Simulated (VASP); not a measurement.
# MgO (Fm-3m) in VASP: further runs, part 2 of 2

VASP 6.6.1.

## 3. Single point, PBE

File INCAR:

```
PREC     = Accurate       # precision mode
ENCUT    = 600            # plane-wave cutoff, eV
EDIFF    = 1E-6           # SCF threshold, eV
ISMEAR   = 0              # smearing method
SIGMA    = 0.02           # smearing width, eV
LREAL    = F              # projectors in reciprocal space
LASPH    = T              # aspherical terms in the spheres
NELM     = 120            # most SCF steps
ALGO     = Normal         # electronic algorithm
ISIF     = 2              # what is computed and relaxed
LWAVE    = F              # write WAVECAR
LCHARG   = F              # write CHGCAR
GGA      = PE             # functional
NBANDS   = 11             # bands
GGA_COMPAT= F
```

File KPOINTS:

```
Automatic mesh
0
Gamma
  14 14 14
```

File POSCAR:

```
MgO
1.0
    0.0000000000      2.0426427497      2.0426427497
    2.0426427497      0.0000000000      2.0426427497
    2.0426427497      2.0426427497      0.0000000000
Mg O
1 1
Direct
    0.0000000000      0.0000000000      0.0000000000
    0.5000000000      0.5000000000      0.5000000000
```

Potentials or basis: VASP PAW PBE potentials, release 64 (Mg, O).

Command:

```console
$ cat potpaw_PBE.64/Mg/POTCAR potpaw_PBE.64/O/POTCAR > POTCAR
$ mpirun -np 1 vasp_std > vasp.out
```

OUTCAR:

```text
PREC = Accurate
   ENCUT = 600
   EDIFF = 1E-6
   ISMEAR = 0
   LREAL = F
   LASPH = T
   NELM = 120
   ISIF = 2
   GGA = PE

 ion  position               nearest neighbor table
   1  0.000  0.000  0.000-   2 2.04   2 2.04   2 2.04   2 2.04   2 2.04   2 2.04
   2  0.500  0.500  0.500-   1 2.04   1 2.04   1 2.04   1 2.04   1 2.04   1 2.04

  LATTYP: Found a face centered cubic cell.
 ALAT       =     4.0852854994

  Lattice vectors:

 A1 = (   0.0000000000,   2.0426427497,   2.0426427497)
 A2 = (   2.0426427497,   0.0000000000,   2.0426427497)
 A3 = (   2.0426427497,   2.0426427497,   0.0000000000)

Analysis of symmetry for initial positions (statically):
=====================================================================
 Subroutine PRICEL returns:
 Original cell was already a primitive cell.

 Routine SETGRP: Setting up the symmetry group for a
 face centered cubic supercell.

 Subroutine GETGRP returns: Found 48 space group operations
 (whereof 48 operations were pure point group operations)
 out of a pool of 48 trial point group operations.

The static configuration has the point symmetry O_h .
[... 170 lines left out ...]
      1     -13.8509      2.00000
      2       3.9092      2.00000
      3       3.9092      2.00000
      4       3.9092      2.00000
      5       9.5820      0.00000
      6      20.2271      0.00000
      7      20.2271      0.00000
      8      20.2271      0.00000
      9      24.3920      0.00000
     10      26.2781      0.00000
     11      26.2781      0.00000
[... 309 lines left out ...]
 k-point    24 :       0.2857    0.1429    0.0000
  band No.  band energies     occupation
      1     -13.0463      2.00000
      2       1.0862      2.00000
      3       3.1891      2.00000
      4       3.2525      2.00000
      5      12.5507      0.00000
      6      16.2054      0.00000
      7      20.8838      0.00000
      8      21.8137      0.00000
      9      22.9633      0.00000
     10      27.1761      0.00000
     11      29.8309      0.00000

 [... further k-points ...]

------------------------ aborting loop because EDIFF is reached ----------------------------------------

  FORCE on cell =-STRESS in cart. coord.  units (eV):
  Direction    XX          YY          ZZ          XY          YZ          ZX
  --------------------------------------------------------------------------------------
  -------------------------------------------------------------------------------------
  Total        2.3628499      2.3628499      2.3628499      0.0000000      0.0000000      0.0000000
  in kB      222.0953511    222.0953511    222.0953511      0.0000000      0.0000000      0.0000000
  external PRESSURE =     222.0953511 kB  Pullay stress =       0.0000000 kB

 VOLUME and BASIS-vectors are now :
 -----------------------------------------------------------------------------
  energy-cutoff  :      600.00
  volume of cell :       17.05
      direct lattice vectors                 reciprocal lattice vectors
     0.000000000  2.042642750  2.042642750    -0.244780934  0.244780934  0.244780934
     2.042642750  0.000000000  2.042642750     0.244780934 -0.244780934  0.244780934
     2.042642750  2.042642750  0.000000000     0.244780934  0.244780934 -0.244780934

 POSITION                                       TOTAL-FORCE (eV/Angst)
 -----------------------------------------------------------------------------------
      0.00000      0.00000      0.00000         0.000000      0.000000      0.000000
      2.04264      2.04264      2.04264         0.000000      0.000000      0.000000
 -----------------------------------------------------------------------------------
    total drift:                               -0.000000     -0.000000      0.000000

  FREE ENERGIE OF THE ION-ELECTRON SYSTEM (eV)
  ---------------------------------------------------
  free  energy   TOTEN  =       -11.7789501543 eV

  energy  without entropy=      -11.7789501543  energy(sigma->0) =      -11.77895015
```

OSZICAR:

```text
N       E                     dE             d eps       ncg     rms          rms(c)
DAV:   1     0.194261088891E+02    0.19426E+02   -0.50726E+03  2544   0.739E+02
DAV:   2    -0.126648109313E+02   -0.32091E+02   -0.31420E+02  2654   0.153E+02
DAV:   3    -0.133683097713E+02   -0.70350E+00   -0.70303E+00  2759   0.200E+01
DAV:   4    -0.133699195185E+02   -0.16097E-02   -0.16097E-02  2519   0.108E+00
DAV:   5    -0.133699243760E+02   -0.48575E-05   -0.48575E-05  2672   0.573E-02    0.734E+00
DAV:   6    -0.117938068096E+02    0.15761E+01   -0.81851E+00  2375   0.164E+01    0.210E+00
DAV:   7    -0.117839817692E+02    0.98250E-02   -0.50627E-02  2531   0.204E+00    0.133E+00
DAV:   8    -0.117791754098E+02    0.48064E-02   -0.21830E-02  2423   0.171E+00    0.196E-01
DAV:   9    -0.117789285056E+02    0.24690E-03   -0.40747E-04  2654   0.141E-01    0.112E-01
DAV:  10    -0.117789492851E+02   -0.20780E-04   -0.38859E-04  2543   0.149E-01    0.111E-02
DAV:  11    -0.117789501543E+02   -0.86917E-06   -0.31143E-06  2666   0.148E-02
   1 F= -.11778950E+02 E0= -.11778950E+02  d E =-.803496E-25
```

stdout:

```text
POSCAR found type information on POSCAR MgO
 POSCAR found :  2 types and       2 ions
 scaLAPACK will be used
 LDA part: xc-table for (Slater+PW92), standard interpolation
 POSCAR, INCAR and KPOINTS ok, starting setup
 FFT: planning ... GRIDC
 FFT: planning ... GRID_SOFT
 FFT: planning ... GRID
 WAVECAR not read
 entering main loop
```

It took 11 s on 1 thread of Intel Xeon 8481C, shared host; peak memory 0.16 GiB.

Results:

```yaml
Free_energy: -11.7790 eV
Pressure: 22.2 GPa
Band_gap_on_the_k_mesh: 5.67 eV
```

Caveat: the cell stands under pressure.

## 4. Relaxation of cell and atoms, PBE, target pressure 23.2 GPa, at which the enthalpy is minimised

File INCAR:

```
SYSTEM = MgO
  ALGO = Normal
  EDIFF = 1E-7
  EDIFFG = -0.002
  ENCUT = 600
  GGA = PE
  GGA_COMPAT = .False.
  IBRION = 2
  ISIF = 3
  ISMEAR = 0
  LASPH = .True.
  LCHARG = .False.
  LREAL = .False.
  LWAVE = .False.
  NELM = 120
  NELMIN = 4
  NSW = 100
  PREC = Accurate
  PSTRESS = 232.0
  SIGMA = 0.02
```

File KPOINTS:

```
k-points
0
Gamma
  14 14 14
  0 0 0
```

POSCAR is that of step 3.

Command:

```console
$ cat potpaw_PBE.64/Mg/POTCAR potpaw_PBE.64/O/POTCAR > POTCAR
$ mpirun -np 1 vasp_std > vasp.out
```

It took 24 s on 1 thread of Intel Xeon 8481C, shared host; peak memory 0.16 GiB.

The run converged. Its results:

```
Free energy                                                : -11.7695 eV
Relaxed volume                                             : 8.49 Å³/atom
Relaxed cell                                               : a = 2.885 Å, b = 2.885 Å, c = 2.885 Å, α = 60.00°, β = 60.00°, γ = 60.00°
Space group after relaxing (to 0.1 Å)                      : Fm-3m (No. 225)
Energy change on relaxing (the run minimises the enthalpy) : +4.7 meV/atom
Ionic steps                                                : 3
Pressure after relaxing                                    : 23.2 GPa
Band gap on the k mesh                                     : 5.72 eV
```

The path:
```
step  energy change (eV)  largest force (eV/Å)  pressure (GPa)  volume (Å³)
   1              0.0000                0.0000           22.24        17.05
   2              0.0181                0.0000           24.05        16.92
   3              0.0095                0.0000           23.20        16.98
```

Final structure:
```
Mg O
1.0
     0.00000    2.03997    2.03997
     2.03997    0.00000    2.03997
     2.03997    2.03997    0.00000
Mg O
1 1
Direct
  0.00000 0.00000 0.00000
  0.50000 0.50000 0.50000
```

Levels at points of the mesh, in eV from the valence-band top:
| k point | band 2 | band 3 | band 4 | band 5 | band 6 | band 7 |
| --- | --- | --- | --- | --- | --- | --- |
| (0.00, 0.00, 0.00) | 0.00 | 0.00 | 0.00 | 5.72 | 16.34 | 16.34 |
| (0.50, 0.00, 0.00) | -5.05 | -0.77 | -0.77 | 8.52 | 13.72 | 17.32 |
| (0.50, 0.50, 0.00) | -4.49 | -1.49 | -1.49 | 9.22 | 11.06 | 14.15 |

Caveat: the cell is relaxed towards a set pressure, so the run minimises the enthalpy, not the energy.
